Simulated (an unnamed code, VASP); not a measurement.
# TiO2: VASP beside the unnamed code

File INCAR:

```
PREC = Accurate
ENCUT = 520
EDIFF = 1E-6
ISMEAR = -1
SIGMA = 0.2111
LREAL = F
LASPH = T
NELM = 120
ALGO = Normal
ISIF = 2
LWAVE = F
LCHARG = F
GGA = PE
NBANDS = 87
GGA_COMPAT = F
```

KPOINTS

```
Automatic mesh
0
Gamma
  3 3 3
```

The input POSCAR:

```
TiO2
1.0
    5.9678230000     -0.0646880000     -0.1248110000
   -0.0646880000      6.0763150000     -0.0548890000
   -0.1248110000     -0.0548890000      5.9604060000
Ti O
6 12
Direct
    0.9345080865      0.1947272095      0.9022029398
    0.4977427726      0.8168808901      0.6976638352
    0.9602313190      0.5664669993      0.6115318740
    0.6618895012      0.5252027265      0.1864205946
    0.0701195391      0.0688809109      0.4216371923
    0.5235828925      0.0323020145      0.1434882167
    0.9399303262      0.9616644198      0.6785838901
    0.4641140149      0.3110356162      0.2031704074
    0.1624949005      0.3590315517      0.7431666863
    0.9111365039      0.3645820741      0.3572004721
    0.7767627554      0.9546837902      0.2970065931
    0.2135003858      0.6972044752      0.5455418410
    0.6376615520      0.0403622679      0.8702213188
    0.1764407760      0.0658501082      0.1030880156
    0.6318997963      0.6354329213      0.4764648411
    0.3701955145      0.0309441548      0.4970199662
    0.4520163523      0.6789553799      0.9621389475
    0.7784251557      0.4336029000      0.9018796361
```

Input for the unnamed code:

```yaml
crystal:
  lattice:
    - [5.967823, -0.064688, -0.124811]
    - [-0.064688, 6.076315, -0.054889]
    - [-0.124811, -0.054889, 5.960406]
  atoms:
    - { symbol: Ti, position: [0.9345080865, 0.1947272095, 0.9022029398] }
    - { symbol: Ti, position: [0.4977427726, 0.8168808901, 0.6976638352] }
    - { symbol: Ti, position: [0.960231319, 0.5664669993, 0.611531874] }
    - { symbol: Ti, position: [0.6618895012, 0.5252027265, 0.1864205946] }
    - { symbol: Ti, position: [0.0701195391, 0.0688809109, 0.4216371923] }
    - { symbol: Ti, position: [0.5235828925, 0.0323020145, 0.1434882167] }
    - { symbol: O, position: [0.9399303262, 0.9616644198, 0.6785838901] }
    - { symbol: O, position: [0.4641140149, 0.3110356162, 0.2031704074] }
    - { symbol: O, position: [0.1624949005, 0.3590315517, 0.7431666863] }
    - { symbol: O, position: [0.9111365039, 0.3645820741, 0.3572004721] }
    - { symbol: O, position: [0.7767627554, 0.9546837902, 0.2970065931] }
    - { symbol: O, position: [0.2135003858, 0.6972044752, 0.545541841] }
    - { symbol: O, position: [0.637661552, 0.0403622679, 0.8702213188] }
    - { symbol: O, position: [0.176440776, 0.0658501082, 0.1030880156] }
    - { symbol: O, position: [0.6318997963, 0.6354329213, 0.4764648411] }
    - { symbol: O, position: [0.3701955145, 0.0309441548, 0.4970199662] }
    - { symbol: O, position: [0.4520163523, 0.6789553799, 0.9621389475] }
    - { symbol: O, position: [0.7784251557, 0.4336029, 0.9018796361] }
basis:
  ecutwfc: 420
kpoints:
  mp_grid: { grid: [3, 3, 3] }
hamiltonian:
  xc: pbe
scf:
  occupations: { method: fermi_dirac, width: 0.2111 }
output:
  forces: true
  stress: true
  eigenvalues: true
  populations: true
  write_density: true
  write_potential: true
  elf: true
  volumetric_format: npy
```

Alike in both runs: task single point; functional PBE; k mesh 3 × 3 × 3; occupations fermi-dirac, width 0.2111 eV; no spin polarisation.

|  | VASP | unnamed code |
| --- | --- | --- |
| version | VASP 6.6.1 | unnamed code |
| potentials or method | VASP PAW PBE potentials, release 64 (Ti_sv, O) | scalar-relativistic, plane waves, PAW |
| plane-wave cutoff (eV) | 520 | 420 |
| valence electrons in the cell | 144 | 144 |

|  | VASP | unnamed code | unnamed code less VASP |
| --- | --- | --- | --- |
| gap on the k mesh at the Fermi level (eV) | 1.76 | 1.78 | +0.017 |
| least direct gap on the mesh (eV) | 1.84 | 1.86 | +0.019 |
| rms of the force components (eV/Å) | 1.480 | 1.470 | -0.0103 |

Atom by atom the forces differ by 0.055 eV/Å (rms over components).

Time and hardware:

|  | VASP | unnamed code |
| --- | --- | --- |
| wall time | not given | 6.8 s |
| run on | 1 core | 2 threads |
| processor | virtual AMD Turin | AMD EPYC 9R45 (Zen 5) |
| launch command | `mpirun -np 1 vasp_std > vasp.out` | `dft run input.yaml --threads 2 --pin off --max-ram 5120MiB --backend cpu --events-out ev --progress --plain --runs-dir out` |

Each time is that of a single run on a host shared with other jobs, which can slow it. A time includes anything else that the run computed. The unnamed code was a development build.
